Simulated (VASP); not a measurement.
Set up this calculation in VASP 6.6.1, as the native input.

```yaml
Task: single point
Functional: PBE
Potentials_or_basis: VASP PAW PBE potentials, release 64 (Mo_sv, S)
Cutoff: 520 eV
k_mesh: 4 × 4 × 4
Occupations: gaussian, width 0.1 eV
Spin: collinear spin, ferromagnetic start
Starting_moments: "[1.0, 0.0, 0.0, 0.0] μB"
Hubbard_terms: Mo d U = 4.38 eV
Dipole_correction: no
Further_INCAR_settings: ALGO = Normal; EDIFF = 1e-07; NBANDS = 28
```

The structure of MoS3 lies in POSCAR:

```
MoS3
1.0
    4.5369534554      0.0000000000      0.0000000000
    0.0000000000      4.5369534554      0.0000000000
    0.0000000000      0.0000000000      4.5369534554
Mo S
1 3
Direct
    0.0000000000      0.0000000000      0.0000000000
    0.0000000000      0.0000000000      0.5000000000
    0.0000000000      0.5000000000      0.0000000000
    0.5000000000      0.0000000000      0.0000000000
```

One way to write it, as run:

INCAR

```
SYSTEM = MoS3
PREC = Accurate ; ENCUT = 520
EDIFF = 1E-7 ; ISMEAR = 0
SIGMA = 0.1 ; LREAL = .False.
LASPH = .True. ; NELM = 150
ALGO = Normal ; ISIF = 2
LWAVE = .False. ; LCHARG = .True.
ISPIN = 2 ; MAGMOM = 1 0 0 0
LORBIT = 11 ; LMAXMIX = 4
LDAU = .True. ; LDAUTYPE = 2
LDAUL = 2 -1 ; LDAUU = 4.38 0
LDAUJ = 0 0 ; LDAUPRINT = 1
GGA = PE ; LELF = .True.
LVHAR = .True. ; NBANDS = 28
```

KPOINTS

```
Automatic mesh
0
Gamma
  4 4 4
  0 0 0
```

Potentials or basis: VASP PAW PBE potentials, release 64 (Mo_sv, S).

The run is started by

```sh
$ cat potpaw_PBE.64/Mo_sv/POTCAR potpaw_PBE.64/S/POTCAR > POTCAR
$ mpirun -np 1 vasp_std > vasp.out
```

It gave:

```yaml
Pressure: 11.2 GPa
Band_gap_on_the_k_mesh: zero (filled and empty bands overlap)
Net_moment: 0.00 μB per cell
Valence_electrons_inside_the_program's_atomic_spheres: Mo 12.47; S 3.75
```

It took 48 s on 1 thread of Intel(R) Xeon(R) Platinum 8259CL CPU @ 2.50GHz (Skylake/Cascade Lake), with other jobs on the host, peak memory 0.25 GiB.
